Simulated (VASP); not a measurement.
# MgB2 (P6/mmm) in VASP: further runs

MgB2 is run at these levels: r2SCAN; tasks: single point.

Everything below comes from runs of VASP 6.6.1. Logs are shortened: lines on timing, memory, paths and dates and some standing lists are left out, and cuts for length are marked.

**1. The cell of the first run**

The structure is hexagonal, space group P6/mmm (No. 191). The conventional cell has a = 3.016 Å, b = 3.016 Å, c = 3.418 Å, α = 90.00°, β = 90.00°, γ = 120.00°. Mg (site symmetry 6/mmm) has 12 B at 2.44 Å and 6 Mg at 3.02 Å within 3.2 Å. B (site symmetry -6m2) has 3 B at 1.74 Å within 2.3 Å.

**2. Single point, r2SCAN (8.98 Å³/atom)**

Contents of POSCAR:

```
MgB2
1.0
    3.0163892402      0.0000000000      0.0000000000
   -1.5081946201      2.6122697097      0.0000000000
    0.0000000000      0.0000000000      3.4184324635
Mg B
1 2
Direct
    0.0000000000      0.0000000000      0.0000000000
    0.3333333333      0.6666666667      0.5000000000
    0.6666666667      0.3333333333      0.5000000000
```

Contents of INCAR.step1:

```
PREC = Accurate
ENCUT = 920
ISMEAR = 0
SIGMA = 0.1
LREAL = F
LASPH = T
NELM = 120
NBANDS = 15
GGA = PE
ALGO = Normal
EDIFF = 1E-5
LWAVE = T
LCHARG = F
GGA_COMPAT = F
```

Contents of INCAR.step2:

```
PREC = Accurate
ENCUT = 920
EDIFF = 1E-6
ISMEAR = 0
SIGMA = 0.1
LREAL = F
LASPH = T
NELM = 120
ALGO = Normal
ISIF = 2
LWAVE = F
LCHARG = F
METAGGA = R2SCAN
LMIXTAU = T
NBANDS = 15
ISTART = 1
GGA_COMPAT = F
```

Contents of KPOINTS:

```
Automatic mesh
0
Gamma
  15 15 12
```

Potentials or basis: VASP PAW PBE potentials, release 64 (Mg_sv, B).

Started as:

```sh
$ cat potpaw_PBE.64/Mg_sv/POTCAR potpaw_PBE.64/B/POTCAR > POTCAR
$ cp INCAR.step1 INCAR
$ mpirun -np 1 vasp_std > vasp.out
$ cp INCAR.step2 INCAR
$ mpirun -np 1 vasp_std > vasp.out
```

OUTCAR:

```text
PREC = Accurate
   ENCUT = 920
   EDIFF = 1E-6
   ISMEAR = 0
   LREAL = F
   LASPH = T
   NELM = 120
   ISIF = 2
   METAGGA = R2SCAN
   ISTART = 1

 ion  position               nearest neighbor table
   1  0.000  0.000  0.000-
   2  0.333  0.667  0.500-   3 1.74   3 1.74   3 1.74
   3  0.667  0.333  0.500-   2 1.74   2 1.74   2 1.74

  LATTYP: Found a hexagonal cell.
 ALAT       =     3.0163892402
 C/A-ratio  =     1.1332862543

  Lattice vectors:

 A1 = (   3.0163892402,   0.0000000000,   0.0000000000)
 A2 = (  -1.5081946201,   2.6122697097,   0.0000000000)
 A3 = (   0.0000000000,   0.0000000000,   3.4184324635)

Analysis of symmetry for initial positions (statically):
=====================================================================
 Subroutine PRICEL returns:
 Original cell was already a primitive cell.

 Routine SETGRP: Setting up the symmetry group for a
 hexagonal supercell.

 Subroutine GETGRP returns: Found 24 space group operations
 (whereof 24 operations were pure point group operations)
 out of a pool of 24 trial point group operations.

The static configuration has the point symmetry D_6h.

Analysis of symmetry for dynamics (positions and initial velocities):
=====================================================================
 Subroutine PRICEL returns:
 Original cell was already a primitive cell.

 Routine SETGRP: Setting up the symmetry group for a
 hexagonal supercell.

 Subroutine GETGRP returns: Found 24 space group operations
 (whereof 24 operations were pure point group operations)
 out of a pool of 24 trial point group operations.

The dynamic configuration has the point symmetry D_6h.

 Subroutine INISYM returns: Found 24 space group operations
 (whereof 24 operations are pure point group operations),
 and found     1 'primitive' translations

----------------------------------------------------------------------------------------

                                     Primitive cell

  volume of cell :      26.9360

  direct lattice vectors                    reciprocal lattice vectors
     3.016389240  0.000000000  0.000000000     0.331522201  0.191404432  0.000000000
    -1.508194620  2.612269710  0.000000000     0.000000000  0.382808864  0.000000000
     0.000000000  0.000000000  3.418432463     0.000000000  0.000000000  0.292531741

  length of vectors
     3.016389240  3.016389240  3.418432463     0.382808864  0.382808864  0.292531741

  position of ions in fractional coordinates (direct lattice)
     0.000000000  0.000000000  0.000000000
     0.333333333  0.666666667  0.500000000
     0.666666667  0.333333333  0.500000000

  ion indices of the primitive-cell ions
   primitive index   ion index
                 1           1
                 2           2
                 3           3

----------------------------------------------------------------------------------------

 KPOINTS: Automatic mesh

Automatic generation of k-mesh.
 Grid dimensions read from file:
 generate k-points for:   15   15   12

 Generating k-lattice:

  Cartesian coordinates                     Fractional coordinates (reciprocal lattice)
     0.022101480  0.012760295  0.000000000     0.066666667  0.000000000  0.000000000
     0.000000000  0.025520591  0.000000000     0.000000000  0.066666667  0.000000000
     0.000000000  0.000000000  0.024377645     0.000000000  0.000000000  0.083333333

  Length of vectors
     0.025520591  0.025520591  0.024377645

  Shift w.r.t. Gamma in fractional coordinates (k-lattice)
     0.000000000  0.000000000  0.000000000

 Subroutine IBZKPT returns following result:
 ===========================================

 Found    189 irreducible k-points:

 Following reciprocal coordinates:
            Coordinates               Weight
  0.000000  0.000000  0.000000      1.000000
  0.066667  0.000000  0.000000      6.000000
  0.133333  0.000000  0.000000      6.000000
  0.200000  0.000000  0.000000      6.000000
  0.266667  0.000000  0.000000      6.000000
  0.333333  0.000000  0.000000      6.000000
[... 16 lines left out ...]
  0.333333  0.200000  0.000000     12.000000
  0.400000  0.200000  0.000000      6.000000
 [... further k-points ...]
   k-points           NKPTS =    189   k-points in BZ     NKDIM =    189   number of bands    NBANDS=     15
   number of dos      NEDOS =    301   number of ions     NIONS =      3
   total plane-waves  NPLWV =  32400
   dimension x,y,z NGX =    30 NGY =   30 NGZ =   36
   dimension x,y,z NGXF=    60 NGYF=   60 NGZF=   72
   ions per type =               1   2
   NGX,Y,Z   is equivalent  to a cutoff of  16.53, 16.53, 17.51 a.u.
   NGXF,Y,Z  is equivalent  to a cutoff of  33.07, 33.07, 35.02 a.u.
 SYSTEM =  unknown system
   PREC   = accura    normal or accurate (medium, high low for compatibility)
   ISTART =      1    job   : 0-new  1-cont  2-samecut
   ICHARG =      0    charge: 1-file 2-atom 10-const
   ISPIN  =      1    spin polarized calculation?
   LNONCOLLINEAR =      F non collinear calculations
   LSORBIT =      F    spin-orbit coupling
   LASPH  =      T    aspherical Exc in radial PAW
   ENCUT  =  920.0 eV  67.62 Ry    8.22 a.u.   7.46  7.46  8.45*2*pi/ulx,y,z
   NELM   =    120;   NELMIN=  2; NELMDL=  0     # of ELM steps
   EDIFF  = 0.1E-05   stopping-criterion for ELM
   LREAL  =      F    real-space projection
   EDIFFG = 0.1E-04   stopping-criterion for IOM
   NSW    =      0    number of steps for IOM
   IBRION =     -1    ionic relax: 0-MD 1-quasi-New 2-CG
   NFREE  =      0    steps in history (QN), initial steepest desc. (CG)
   ISIF   =      2    stress and relaxation
   ISYM   =      2    0-nonsym 1-usesym 2-fastsym
   POTIM  = 0.5000    time-step for ionic-motion
   TEBEG  =    0.0;   TEEND  =   0.0 temperature during run
   PSTRESS=    0.0 pullay stress
   NELECT =      16.0000    total number of electrons
   NUPDOWN=      -1.0000    fix difference up-down
   EMIN   =  10.00;   EMAX   =-10.00  energy-range for DOS
   EFERMI =   0.00;   METHOD = LEGACY
   ISMEAR =     0;   SIGMA  =   0.10  broadening in eV -4-tet -1-fermi 0-gaus
   EFERMI_NEDOS =   21; number of points for ismear=-14 and -15
   IALGO  =     38    algorithm
   IMIX   =      4    mixing-type and parameters
     AMIX     =   0.40;   BMIX     =  1.00
     AMIX_MAG =   1.60;   BMIX_MAG =  1.00
  volume/ion in A,a.u.               =       8.98        60.59
  Fermi-wavevector in a.u.,A,eV,Ry     =   1.376166  2.600576 25.767145  1.893832
  Thomas-Fermi vector in A             =   2.501435
   LORBIT       =      0    0 simple, 1 ext, 2 COOP (PROOUT), +10 PAW based schemes
   METAGGA = R2SCAN    functional components
   LHFCALC =     F    Hartree Fock is set to
   AEXX    =    0.0000 exact exchange contribution
   IVDW    =     0    specifies the selected vdW correction
   LEPSILON=     F    determine dielectric tensor
   LRPA    =     F    only Hartree local field effects (RPA)
 non-spin polarized calculation
 Gauss-broadening in eV      SIGMA  =   0.10
  energy-cutoff  :      920.00
  volume of cell :       26.94
 maximum number of plane-waves:      1739
 NGX is ok and might be reduce to    30

 number of electron      15.9999993 magnetization

 Free energy of the ion-electron system (eV)
  ---------------------------------------------------
  ext. energy  EPLUGINS =         0.00000000
  ---------------------------------------------------
  free energy    TOTEN  =       -19.36050139 eV

  energy without entropy =      -19.35684601  energy(sigma->0) =      -19.35867370

 E-fermi :   5.6265     XC(G=0): -12.1580

 val. band max:        5.6216876578   @ k =   0.2667   0.2667   0.0833
 cond. band min:       5.6670243291   @ k =   0.1333   0.0000   0.4167
 fundamental gap:      0.0453366713
 Fermi energy:         5.6264947317

 k-point     1 :       0.0000    0.0000    0.0000
  band No.  band energies     occupation
      1     -72.4209      2.00000
      2     -37.5250      2.00000
      3     -37.5250      2.00000
      4     -37.5172      2.00000
      5      -8.0555      2.00000
      6       2.4313      2.00000
      7       6.0197      0.00000
      8       6.0197      0.00000
      9       7.9407      0.00000
     10      12.5008      0.00000
     11      12.5008      0.00000
     12      14.8083      0.00000
     13      17.0601      0.00000
     14      20.2875      0.00000
     15      23.6838      0.00000

 k-point     2 :       0.0667    0.0000    0.0000
  band No.  band energies     occupation
      1     -72.4207      2.00000
      2     -37.5273      2.00000
      3     -37.5256      2.00000
      4     -37.5168      2.00000
      5      -7.9703      2.00000
      6       2.5134      2.00000
      7       5.5711      1.56675
      8       5.8063      0.01099
      9       8.0042      0.00000
     10      12.5162      0.00000
     11      12.8910      0.00000
     12      14.9867      0.00000
     13      16.7164      0.00000
     14      20.6792      0.00000
     15      23.3352      0.00000

 k-point     3 :       0.1333    0.0000    0.0000
  band No.  band energies     occupation
      1     -72.4201      2.00000
      2     -37.5336      2.00000
      3     -37.5271      2.00000
      4     -37.5158      2.00000
      5      -7.7156      2.00000
      6       2.7586      2.00000
      7       4.4484      2.00000
      8       5.2935      2.00000
      9       8.2105      0.00000
     10      12.3772      0.00000
     11      13.9304      0.00000
     12      15.5115      0.00000
     13      15.7772      0.00000
     14      21.7397      0.00000
     15      22.6006      0.00000
[... 343 lines left out ...]
 k-point    23 :       0.3333    0.2000    0.0000
  band No.  band energies     occupation
      1     -72.4161      2.00000
      2     -37.5694      2.00000
      3     -37.5473      2.00000
      4     -37.5086      2.00000
      5      -4.0659      2.00000
      6      -1.6477      2.00000
      7       0.8440      2.00000
      8       6.0656      0.00000
      9       9.2256      0.00000
     10      11.5449      0.00000
     11      12.8371      0.00000
     12      15.3902      0.00000
     13      16.6414      0.00000
     14      19.3368      0.00000
     15      20.0163      0.00000

 k-point    24 :       0.4000    0.2000    0.0000
  band No.  band energies     occupation
      1     -72.4159      2.00000
      2     -37.5704      2.00000
      3     -37.5485      2.00000
      4     -37.5083      2.00000
      5      -3.2988      2.00000
      6      -2.5189      2.00000
      7       0.7404      2.00000
      8       6.4895      0.00000
      9       8.7039      0.00000
     10      12.2149      0.00000
     11      12.2602      0.00000
     12      15.3771      0.00000
     13      16.4813      0.00000
     14      19.3752      0.00000
     15      21.1107      0.00000

 [... further k-points ...]

------------------------ aborting loop because EDIFF is reached ----------------------------------------

  FORCE on cell =-STRESS in cart. coord.  units (eV):
  Direction    XX          YY          ZZ          XY          YZ          ZX
  --------------------------------------------------------------------------------------
  -------------------------------------------------------------------------------------
  Total        1.7911706      1.7911706      1.7541909      0.0000000      0.0000000      0.0000000
  in kB      106.5406013    106.5406013    104.3410072      0.0000000      0.0000000      0.0000000
  external PRESSURE =     105.8074033 kB  Pullay stress =       0.0000000 kB

 VOLUME and BASIS-vectors are now :
 -----------------------------------------------------------------------------
  energy-cutoff  :      920.00
  volume of cell :       26.94
      direct lattice vectors                 reciprocal lattice vectors
     3.016389240  0.000000000  0.000000000     0.331522201  0.191404432  0.000000000
    -1.508194620  2.612269710  0.000000000     0.000000000  0.382808864  0.000000000
     0.000000000  0.000000000  3.418432463     0.000000000  0.000000000  0.292531741

 POSITION                                       TOTAL-FORCE (eV/Angst)
 -----------------------------------------------------------------------------------
      0.00000      0.00000      0.00000        -0.000000     -0.000000     -0.000000
     -0.00000      1.74151      1.70922         0.000000     -0.000000     -0.000000
      1.50819      0.87076      1.70922        -0.000000      0.000000      0.000000
 -----------------------------------------------------------------------------------
    total drift:                                0.000000     -0.000000      0.000000

  FREE ENERGIE OF THE ION-ELECTRON SYSTEM (eV)
  ---------------------------------------------------
  free  energy   TOTEN  =       -19.3605013926 eV

  energy  without entropy=      -19.3568460056  energy(sigma->0) =      -19.35867370
```

It took 13 min on 1 thread of AMD EPYC 7R43 (Zen 3), shared host; peak memory 0.26 GiB.

Results:

| Quantity | Value |
| --- | --- |
| Free energy | -19.3605 eV |
| Pressure | 10.6 GPa |
| Band gap on the k mesh | zero (bands 8 and 9 overlap by 4.23 eV) |

Caveat: the cell stands under pressure; the PAW data sets were made with another functional, which shifts forces and pressure a little.

**3. Single point, r2SCAN (10.12 Å³/atom)**

This run uses another cell than the first one, of 10.12 Å³/atom.

Contents of POSCAR:

```
MgB2
1.0
    3.1144713103      0.0000000000      0.0000000000
   -1.5572356552      2.6972112741      0.0000000000
    0.0000000000      0.0000000000      3.6158558826
Mg B
1 2
Direct
    0.0000000000      0.0000000000      0.0000000000
    0.3333333333      0.6666666667      0.5000000000
    0.6666666667      0.3333333333      0.5000000000
```

Contents of INCAR.step1:

```
PREC     = Accurate       # precision mode
ENCUT    = 920            # plane-wave cutoff, eV
ISMEAR   = 0              # smearing method
SIGMA    = 0.1            # smearing width, eV
LREAL    = False          # projectors in reciprocal space
LASPH    = True           # aspherical terms in the spheres
NELM     = 120            # most SCF steps
NBANDS   = 15             # bands
GGA      = PE             # functional
ALGO     = Normal         # electronic algorithm
EDIFF    = 1E-5           # SCF threshold, eV
LWAVE    = True           # write WAVECAR
LCHARG   = False          # write CHGCAR
GGA_COMPAT= False
```

Contents of INCAR.step2:

```
PREC     = Accurate       # precision mode
ENCUT    = 920            # plane-wave cutoff, eV
EDIFF    = 1E-6           # SCF threshold, eV
ISMEAR   = 0              # smearing method
SIGMA    = 0.1            # smearing width, eV
LREAL    = False          # projectors in reciprocal space
LASPH    = True           # aspherical terms in the spheres
NELM     = 120            # most SCF steps
ALGO     = Normal         # electronic algorithm
ISIF     = 2              # what is computed and relaxed
LWAVE    = False          # write WAVECAR
LCHARG   = True           # write CHGCAR
METAGGA  = R2SCAN         # meta-GGA
LMIXTAU  = True         
LELF     = True           # ELF
LVHAR    = True         
NBANDS   = 15             # bands
ISTART   = 1            
GGA_COMPAT= False
```

Contents of KPOINTS:

```
regular mesh
0
Gamma
  15 15 12
```

Potentials or basis: VASP PAW PBE potentials, release 64 (Mg_sv, B).

Started as:

```sh
$ cat potpaw_PBE.64/Mg_sv/POTCAR potpaw_PBE.64/B/POTCAR > POTCAR
$ cp INCAR.step1 INCAR
$ mpirun -np 1 vasp_std > vasp.out
$ cp INCAR.step2 INCAR
$ mpirun -np 1 vasp_std > vasp.out
```

Run time: 5.2 min. Hardware: 1 thread of Intel Xeon 6975P-C (Granite Rapids), shared host; peak memory 0.33 GiB.

Results (log left out):

```yaml
Free_energy: -19.3777 eV
Pressure: -7.7 GPa
Band_gap_on_the_k_mesh: zero (bands 8 and 9 overlap by 3.75 eV)
```

Stress tensor (GPa, compression positive):
```
-7.83  0.00  0.00
 0.00 -7.83  0.00
 0.00  0.00 -7.54
```

Levels at points of the mesh, in eV from the Fermi level:
```csv
k point,band 4,band 5,band 6,band 7,band 8,band 9,band 10,band 11,band 12,band 13
"(0.00, 0.00, 0.00)",-43.53,-12.95,-3.21,0.43,0.43,1.59,6.59,6.59,8.24,10.49
"(0.00, 0.00, 0.50)",-43.54,-11.78,-7.56,0.77,0.77,6.90,6.90,8.48,9.89,10.13
```

Caveat: the cell stands under tension; the PAW data sets were made with another functional, which shifts forces and pressure a little.

The gap in the log of VASP goes by the Fermi energy; the results here count the filled bands.